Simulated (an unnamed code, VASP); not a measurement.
## NaTi3: VASP beside the unnamed code

INCAR

```
PREC = Accurate ; ENCUT = 550
EDIFF = 1E-7 ; ISMEAR = 0
SIGMA = 0.1 ; LREAL = F
LASPH = T ; NELM = 300
ALGO = All ; ISIF = 3
LWAVE = F ; LCHARG = F
GGA = PE ; IBRION = 2
NSW = 90 ; EDIFFG = -0.04
GGA_COMPAT = F ; NELMIN = 4
ISEARCH = 1 ; KPAR = 4
```

File KPOINTS:

```
regular mesh
0
Gamma
  4 4 4
```

POSCAR

```
NaTi3
1.0
    3.9758424705      0.0000000000      0.0000000000
    0.0000000000      3.9758424705      0.0000000000
    0.0000000000      0.0000000000      3.9758424705
Na Ti
1 3
Direct
    0.0000000000      0.0000000000      0.0000000000
    0.0000000000      0.5000000000      0.5000000000
    0.5000000000      0.0000000000      0.5000000000
    0.5000000000      0.5000000000      0.0000000000
```

Input for the unnamed code:

```yaml
crystal:
  lattice:
    - [3.9758424705, 0.0, 0.0]
    - [0.0, 3.9758424705, 0.0]
    - [0.0, 0.0, 3.9758424705]
  atoms:
    - { symbol: Na, position: [0.0, 0.0, 0.0] }
    - { symbol: Ti, position: [0.0, 0.5, 0.5] }
    - { symbol: Ti, position: [0.5, 0.0, 0.5] }
    - { symbol: Ti, position: [0.5, 0.5, 0.0] }
basis:
  ecutwfc: 420
kpoints:
  mp_grid: { grid: [4, 4, 4] }
hamiltonian:
  xc: pbe
scf:
  occupations: { method: gaussian, width: 0.1 }
  lower_state_search: "off"
output:
  forces: true
  stress: true
  eigenvalues: true
relax:
  adjacent_minimum: "off"
  f_tol: 0.04
  max_steps: 70
  cell: { stress_tol: 0.4 }
```

Alike in both runs: task relaxation of cell and atoms; functional PBE; k mesh 4 × 4 × 4; occupations gaussian, width 0.1 eV; no spin polarisation.

```csv
,VASP,unnamed code
version,VASP 6.6.1,unnamed code
potentials or method,"VASP PAW PBE potentials, release 64 (Na_pv, Ti_sv)","scalar-relativistic, plane waves, PAW"
plane-wave cutoff (eV),550,420
valence electrons in the cell,43,45
```

|  | VASP | unnamed code | unnamed code less VASP |
| --- | --- | --- | --- |
| gap on the k mesh at the Fermi level, each at its own relaxed structure (eV) | none | none | - |
| relaxed volume (Å³/atom) | 18.81 | 18.84 | +0.033 |
| relaxed length of the cell vector where the two differ most in proportion (Å) | 4.221 | 4.224 | +0.0025 |

A gap of «none» marks a metal or a gap that the smearing closes. VASP's potentials hold 43 valence electrons a cell and the unnamed code's 45, so a difference there can come from the potentials and not from the codes.

The k mesh is coarse, so the values compare programs but aren't converged. Noted on VASP's run: the volume moved by over 15 %.

Time and hardware:

- unnamed code: 5.1 s of wall time on 1 thread of an AMD EPYC 7B13 (Zen 3), started by `dft run input.yaml --threads 1 --pin off --max-ram 2560MiB --backend cpu --events-out ev --progress --plain --runs-dir out`.

Each time is that of a single run on a host shared with other jobs, which can slow it. The unnamed code's time covers its whole relaxation, of 5 steps. The unnamed code was a development build. These times show the scale of the cost.
